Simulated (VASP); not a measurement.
# BaTiO3 (P4/mmm) in VASP: single point with PBEsol

Aim: the single point of BaTiO3 with PBEsol.

All numbers are computed with VASP 6.6.1; they aren't measurements. Logs are shortened: lines on timing, memory, paths and dates and some standing lists are left out, and cuts for length are marked.

## Step 1: The cell of the first run

Symmetry: P4/mmm, No. 123, tetragonal system. Conventional cell: a = 4.000 Å, b = 4.000 Å, c = 4.018 Å, α = 90.00°, β = 90.00°, γ = 90.00°. Within 3.7 Å of Ba (site symmetry 4/mmm) lie 12 O at 2.83 Å and 8 Ti at 3.47 Å. Ti (site symmetry 4/mmm) has 6 O at 2.00 to 2.01 Å within 2.6 Å. Within 2.7 Å of O (site symmetry 4/mmm) lie 2 Ti at 2.01 Å. Within 2.6 Å of O (site symmetry mmm) lie 2 Ti at 2.00 Å.

## Step 2: Single point, PBEsol, collinear spin

Contents of INCAR:

```
ALGO = Normal ; EDIFF = 1E-6
ENCUT = 1340 ; GGA = PS
GGA_COMPAT = F ; ISIF = 2
ISMEAR = 0 ; ISPIN = 2
LASPH = T ; LCHARG = T
LELF = T ; LMAXMIX = 4
LORBIT = 11 ; LREAL = F
LVHAR = T ; LWAVE = F
MAGMOM = 0 1 0 0 0 ; NBANDS = 32
NELM = 200 ; PREC = Accurate
SIGMA = 0.1
```

Contents of KPOINTS:

```
k-points
0
Gamma
  4 4 4
```

Contents of POSCAR:

```
BaTiO3
1.0
    3.9998000000      0.0000000000      0.0000000000
    0.0000000000      3.9998000000      0.0000000000
    0.0000000000      0.0000000000      4.0180000000
Ba Ti O
1 1 3
Direct
    0.0000000000      0.0000000000      0.0000000000
    0.5000000000      0.5000000000      0.5000000000
    0.5000000000      0.5000000000      0.0000000000
    0.5000000000      0.0000000000      0.5000000000
    0.0000000000      0.5000000000      0.5000000000
```

Potentials or basis: VASP PAW PBE potentials, release 64 (Ba_sv, Ti_sv, O_h).

Started as:

```console
cat potpaw_PBE.64/Ba_sv/POTCAR potpaw_PBE.64/Ti_sv/POTCAR potpaw_PBE.64/O_h/POTCAR > POTCAR
mpirun -np 1 vasp_std > vasp.out
```

OUTCAR:

```text
EDIFF = 1E-6
   ENCUT = 1340
   GGA = PS
   ISIF = 2
   ISMEAR = 0
   ISPIN = 2
   LASPH = T
   LORBIT = 11
   LREAL = F
   NELM = 200
   PREC = Accurate

 ion  position               nearest neighbor table
   1  0.000  0.000  0.000-   3 2.83   3 2.83   3 2.83   3 2.83   5 2.83   4 2.83   5 2.83   5 2.83
                             5 2.83   4 2.83   4 2.83   4 2.83   2 3.47   2 3.47   2 3.47   2 3.47
   2  0.500  0.500  0.500-   4 2.00   5 2.00   4 2.00   5 2.00   3 2.01   3 2.01   1 3.47   1 3.47
                             1 3.47   1 3.47   1 3.47   1 3.47   1 3.47   1 3.47
   3  0.500  0.500  0.000-   2 2.01   2 2.01   1 2.83   1 2.83   1 2.83   1 2.83
   4  0.500  0.000  0.500-   2 2.00   2 2.00   1 2.83   1 2.83   1 2.83   1 2.83
   5  0.000  0.500  0.500-   2 2.00   2 2.00   1 2.83   1 2.83   1 2.83   1 2.83

  LATTYP: Found a simple tetragonal cell.
 ALAT       =     3.9998000000
 C/A-ratio  =     1.0045502275

  Lattice vectors:

 A1 = (   3.9998000000,   0.0000000000,   0.0000000000)
 A2 = (   0.0000000000,   3.9998000000,   0.0000000000)
 A3 = (   0.0000000000,   0.0000000000,   4.0180000000)

Analysis of symmetry for initial positions (statically):
=====================================================================
 Subroutine PRICEL returns:
 Original cell was already a primitive cell.

 Routine SETGRP: Setting up the symmetry group for a
 simple tetragonal supercell.

 Subroutine GETGRP returns: Found 16 space group operations
 (whereof 16 operations were pure point group operations)
 out of a pool of 16 trial point group operations.

The static configuration has the point symmetry D_4h.

Analysis of symmetry for dynamics (positions and initial velocities):
=====================================================================
 Subroutine PRICEL returns:
 Original cell was already a primitive cell.

 Routine SETGRP: Setting up the symmetry group for a
 simple tetragonal supercell.

 Subroutine GETGRP returns: Found 16 space group operations
 (whereof 16 operations were pure point group operations)
 out of a pool of 16 trial point group operations.

The dynamic configuration has the point symmetry D_4h.

Analysis of structural, dynamic, and magnetic symmetry:
=====================================================================
 Subroutine PRICEL returns:
 Original cell was already a primitive cell.

 Routine SETGRP: Setting up the symmetry group for a
 simple tetragonal supercell.

 Subroutine GETGRP returns: Found 16 space group operations
 (whereof 16 operations were pure point group operations)
 out of a pool of 16 trial point group operations.

[... 132 lines left out ...]
  energy-cutoff  :     1340.00
  volume of cell :       64.28
 maximum number of plane-waves:      7200
 NGX is ok and might be reduce to    48

 number of electron      40.0000000 magnetization       0.0000507

 number of electron      40.0000000 magnetization      -0.0000870

 Free energy of the ion-electron system (eV)
  ---------------------------------------------------
  ext. energy  EPLUGINS =         0.00000000
  ---------------------------------------------------
  free energy    TOTEN  =       -41.97830647 eV

  energy without entropy =      -41.97830647  energy(sigma->0) =      -41.97830647

 E-fermi :   4.4912     XC(G=0): -11.5088

 val. band max:        4.0370285645   @ k =   0.5000   0.5000   0.5000
 cond. band min:       5.7081775167   @ k =   0.0000   0.0000   0.0000
 fundamental gap:      1.6711489522
 Fermi energy:         4.4911994685

 spin component 1

 k-point     1 :       0.0000    0.0000    0.0000
  band No.  band energies     occupation
      1     -52.3733      1.00000
      2     -28.6947      1.00000
      3     -28.6947      1.00000
      4     -28.6926      1.00000
      5     -20.7321      1.00000
      6     -12.7767      1.00000
[... 619 lines left out ...]
     31      16.3329      0.00000
     32      18.9333      0.00000
 Fermi energy:         4.4911994685

 spin component 2

 k-point     1 :       0.0000    0.0000    0.0000
  band No.  band energies     occupation
      1     -52.3732      1.00000
      2     -28.6946      1.00000
      3     -28.6946      1.00000
      4     -28.6925      1.00000
      5     -20.7321      1.00000
      6     -12.7768      1.00000
[... 619 lines left out ...]
     31      16.3329      0.00000
     32      18.9339      0.00000

------------------------ aborting loop because EDIFF is reached ----------------------------------------

  FORCE on cell =-STRESS in cart. coord.  units (eV):
  Direction    XX          YY          ZZ          XY          YZ          ZX
  --------------------------------------------------------------------------------------
  -------------------------------------------------------------------------------------
  Total       -1.0518136     -1.0518136     -1.3887708      0.0000000      0.0000000      0.0000000
  in kB      -26.2157861    -26.2157861    -34.6142299      0.0000000      0.0000000      0.0000000
  external PRESSURE =     -29.0152674 kB  Pullay stress =       0.0000000 kB

 VOLUME and BASIS-vectors are now :
 -----------------------------------------------------------------------------
  energy-cutoff  :     1340.00
  volume of cell :       64.28
      direct lattice vectors                 reciprocal lattice vectors
     3.999800000  0.000000000  0.000000000     0.250012501  0.000000000  0.000000000
     0.000000000  3.999800000  0.000000000     0.000000000  0.250012501  0.000000000
     0.000000000  0.000000000  4.018000000     0.000000000  0.000000000  0.248880040

 POSITION                                       TOTAL-FORCE (eV/Angst)
 -----------------------------------------------------------------------------------
      0.00000      0.00000      0.00000         0.000000      0.000000      0.000000
      1.99990      1.99990      2.00900         0.000000      0.000000      0.000000
      1.99990      1.99990      0.00000         0.000000      0.000000      0.000000
      1.99990      0.00000      2.00900         0.000000      0.000000      0.000000
      0.00000      1.99990      2.00900         0.000000      0.000000      0.000000
 -----------------------------------------------------------------------------------
    total drift:                                0.000000     -0.000000     -0.000000

  FREE ENERGIE OF THE ION-ELECTRON SYSTEM (eV)
  ---------------------------------------------------
  free  energy   TOTEN  =       -41.9783064706 eV

  energy  without entropy=      -41.9783064706  energy(sigma->0) =      -41.97830647

 total charge

# of ion       s       p       d       tot
------------------------------------------
    1        2.003   5.633   0.334   7.970
    2        2.211   6.274   1.700  10.185
    3        1.036   2.310   0.000   3.346
    4        1.036   2.311   0.000   3.347
    5        1.036   2.311   0.000   3.347
--------------------------------------------------
tot          7.321  18.841   2.034  28.196

 magnetization (x)

# of ion       s       p       d       tot
------------------------------------------
    1       -0.000   0.000  -0.000  -0.000
    2       -0.000  -0.000  -0.000  -0.000
    3       -0.000  -0.000   0.000  -0.000
    4       -0.000  -0.000   0.000  -0.000
    5       -0.000  -0.000   0.000  -0.000
--------------------------------------------------
tot         -0.000  -0.000  -0.000  -0.000
```

OSZICAR:

```text
N       E                     dE             d eps       ncg     rms          rms(c)
DAV:   1     0.645769200247E+03    0.64577E+03   -0.34279E+04  2304   0.269E+03
DAV:   2     0.564047467723E+02   -0.58936E+03   -0.54939E+03  2368   0.593E+02
DAV:   3    -0.458407218054E+02   -0.10225E+03   -0.97277E+02  3336   0.194E+02
DAV:   4    -0.519149255435E+02   -0.60742E+01   -0.60495E+01  3184   0.454E+01
DAV:   5    -0.521319335313E+02   -0.21701E+00   -0.21693E+00  3272   0.789E+00    0.240E+01
DAV:   6    -0.424591758732E+02    0.96728E+01   -0.33638E+01  3104   0.561E+01    0.102E+01
DAV:   7    -0.421455448383E+02    0.31363E+00   -0.59851E+00  2936   0.184E+01    0.689E+00
DAV:   8    -0.419762874301E+02    0.16926E+00   -0.87100E-01  2936   0.820E+00    0.263E+00
DAV:   9    -0.420362378340E+02   -0.59950E-01   -0.23379E-01  3184   0.346E+00    0.217E+00
DAV:  10    -0.419788775894E+02    0.57360E-01   -0.19187E-01  2672   0.403E+00    0.457E-01
DAV:  11    -0.419788253015E+02    0.52288E-04   -0.11902E-02  2952   0.714E-01    0.186E-01
DAV:  12    -0.419782728474E+02    0.55245E-03   -0.16450E-03  2984   0.375E-01    0.587E-02
DAV:  13    -0.419782972901E+02   -0.24443E-04   -0.23695E-04  3224   0.111E-01    0.347E-02
DAV:  14    -0.419783061098E+02   -0.88197E-05   -0.53841E-05  2888   0.487E-02    0.113E-02
DAV:  15    -0.419783064706E+02   -0.36083E-06   -0.38687E-06  3024   0.152E-02
   1 F= -.41978306E+02 E0= -.41978306E+02  d E =-.178903E-11  mag=    -0.0000
```

stdout:

```text
POSCAR found type information on POSCAR BaTiO
 POSCAR found :  3 types and       5 ions
 scaLAPACK will be used
 -----------------------------------------------------------------------------
|                                                                             |
|                                                                             |
|     You enforced a specific xc type in the INCAR file but a different       |
|     I HOPE YOU KNOW WHAT YOU ARE DOING!                                     |
|                                                                             |
 -----------------------------------------------------------------------------

 LDA part: xc-table for (Slater+PW92), standard interpolation
 POSCAR, INCAR and KPOINTS ok, starting setup
 FFT: planning ... GRIDC
 FFT: planning ... GRID_SOFT
 FFT: planning ... GRID
 WAVECAR not read
 entering main loop
```

It took 3.1 min on 1 thread of Intel Xeon Platinum 8488C (Sapphire Rapids), shared host; peak memory 0.55 GiB.

Results:

- Free energy: -41.9783 eV
- Pressure: -2.9 GPa
- Band gap on the k mesh: 1.67 eV (least direct gap 1.82 eV)
- Net moment: 0.00 μB per cell
- Valence electrons inside the program's atomic spheres: Ba 7.97; Ti 10.19; O 3.35

Levels at points of the mesh, in eV from the valence-band top:
Spin up:
| k point | band 17 | band 18 | band 19 | band 20 | band 21 | band 22 | band 23 | band 24 |
| --- | --- | --- | --- | --- | --- | --- | --- | --- |
| (0.00, 0.00, 0.00) | -1.11 | -0.15 | -0.15 | -0.15 | 1.67 | 1.67 | 1.68 | 3.88 |
| (0.50, 0.00, 0.00) | -1.88 | -1.88 | -0.73 | -0.73 | 1.84 | 3.47 | 3.47 | 3.89 |
| (0.50, 0.50, 0.00) | -1.75 | -0.86 | -0.86 | -0.09 | 3.47 | 3.47 | 3.89 | 4.71 |
| (0.00, 0.00, 0.50) | -1.83 | -1.83 | -0.72 | -0.72 | 1.84 | 3.43 | 3.43 | 3.92 |
| (0.50, 0.00, 0.50) | -1.75 | -0.90 | -0.90 | -0.10 | 3.44 | 3.48 | 3.86 | 4.75 |
| (0.50, 0.50, 0.50) | -2.42 | -0.01 | -0.01 | 0.00 | 4.13 | 4.13 | 4.15 | 6.61 |
Spin down:
| k point | band 17 | band 18 | band 19 | band 20 | band 21 | band 22 | band 23 | band 24 |
| --- | --- | --- | --- | --- | --- | --- | --- | --- |
| (0.00, 0.00, 0.00) | -1.11 | -0.15 | -0.15 | -0.15 | 1.67 | 1.67 | 1.68 | 3.88 |
| (0.50, 0.00, 0.00) | -1.88 | -1.88 | -0.73 | -0.73 | 1.84 | 3.47 | 3.47 | 3.89 |
| (0.50, 0.50, 0.00) | -1.75 | -0.86 | -0.86 | -0.09 | 3.47 | 3.47 | 3.89 | 4.71 |
| (0.00, 0.00, 0.50) | -1.83 | -1.83 | -0.72 | -0.72 | 1.84 | 3.43 | 3.43 | 3.92 |
| (0.50, 0.00, 0.50) | -1.75 | -0.90 | -0.90 | -0.10 | 3.44 | 3.48 | 3.86 | 4.75 |
| (0.50, 0.50, 0.50) | -2.42 | -0.01 | -0.01 | 0.00 | 4.13 | 4.13 | 4.15 | 6.61 |

Caveat: the PAW data sets were made with another functional, which shifts forces and pressure a little; spin-orbit coupling is left out, which moves the levels of the heavy elements. A k mesh can miss the band edges.
